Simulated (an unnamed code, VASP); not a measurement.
# Na4H in VASP and in the unnamed code

INCAR

```
SYSTEM = Na4H
PREC = Accurate
ENCUT = 600
EDIFF = 1E-7
ISMEAR = 0
SIGMA = 0.1
LREAL = .FALSE.
LASPH = .TRUE.
NELM = 100
ALGO = Normal
ISIF = 3
LWAVE = .FALSE.
LCHARG = .FALSE.
GGA = PE
IBRION = 2
NSW = 90
EDIFFG = -0.04
```

Contents of KPOINTS:

```
Automatic mesh
0
G
  4 4 4
  0 0 0
```

Contents of POSCAR:

```
Na4H
1.0
    4.4362014600      0.0000000000      0.0000000000
    0.0000000000      4.4362014600      0.0000000000
    0.0000000000      0.0000000000      4.4362014600
Na H
4 1
Direct
    0.5000000000      0.0000000000      0.0000000000
    0.0000000000      0.5000000000      0.0000000000
    0.0000000000      0.0000000000      0.5000000000
    0.5000000000      0.5000000000      0.5000000000
    0.0000000000      0.0000000000      0.0000000000
```

Input for the unnamed code:

```yaml
crystal:
  lattice:
    - [4.43620146, 0.0, 0.0]
    - [0.0, 4.43620146, 0.0]
    - [0.0, 0.0, 4.43620146]
  atoms:
    - { symbol: Na, position: [0.5, 0.0, 0.0] }
    - { symbol: Na, position: [0.0, 0.5, 0.0] }
    - { symbol: Na, position: [0.0, 0.0, 0.5] }
    - { symbol: Na, position: [0.5, 0.5, 0.5] }
    - { symbol: H, position: [0.0, 0.0, 0.0] }
basis:
  ecutwfc: 420
kpoints:
  mp_grid: { grid: [4, 4, 4] }
hamiltonian:
  xc: pbe
scf:
  occupations: { method: gaussian, width: 0.1 }
  lower_state_search: "off"
output:
  forces: true
  stress: true
  eigenvalues: true
relax:
  adjacent_minimum: "off"
  f_tol: 0.04
  max_steps: 70
  cell: { stress_tol: 0.4 }
```

Alike in both runs: task relaxation of cell and atoms; functional PBE; k mesh 4 × 4 × 4; occupations gaussian, width 0.1 eV; no spin polarisation.

```csv
,VASP,unnamed code
version,VASP 6.6.1,unnamed code
potentials or method,"VASP PAW PBE potentials, release 64 (Na_pv, H), cutoff 600 eV","scalar-relativistic, plane waves, PAW"
valence electrons in the cell,29,37
```

The unnamed code gave:

```
gap on the k mesh at the Fermi level, each at its own relaxed structure (eV) : none
relaxed volume (Å³/atom)                                                     : 26.55
relaxed cell length with the largest relative difference (Å)                 : 5.101
```

Q: Which values does VASP return?

A: gap on the k mesh at the Fermi level, each at its own relaxed structure (eV): none; relaxed volume (Å³/atom): 26.60; relaxed cell length with the largest relative difference (Å): 5.104.

A gap of «none» marks a metal or a gap that the smearing closes. VASP's potentials hold 29 valence electrons a cell and the unnamed code's 37, so a difference there can come from the potentials and not from the codes.

Noted on VASP's run: the volume moved by over 15 %.

How long it took:

- unnamed code: 8.1 s of wall time on 1 thread of an Arm Neoverse V2, started by `dft run input.yaml --threads 1 --pin off --max-ram 2048MiB --backend cpu --events-out ev --progress --plain --runs-dir out`.

Each time is that of a single run on a host shared with other jobs, which can slow it. The unnamed code's time covers its whole relaxation, of 7 steps. The unnamed code was a development build. These times show the scale of the cost.
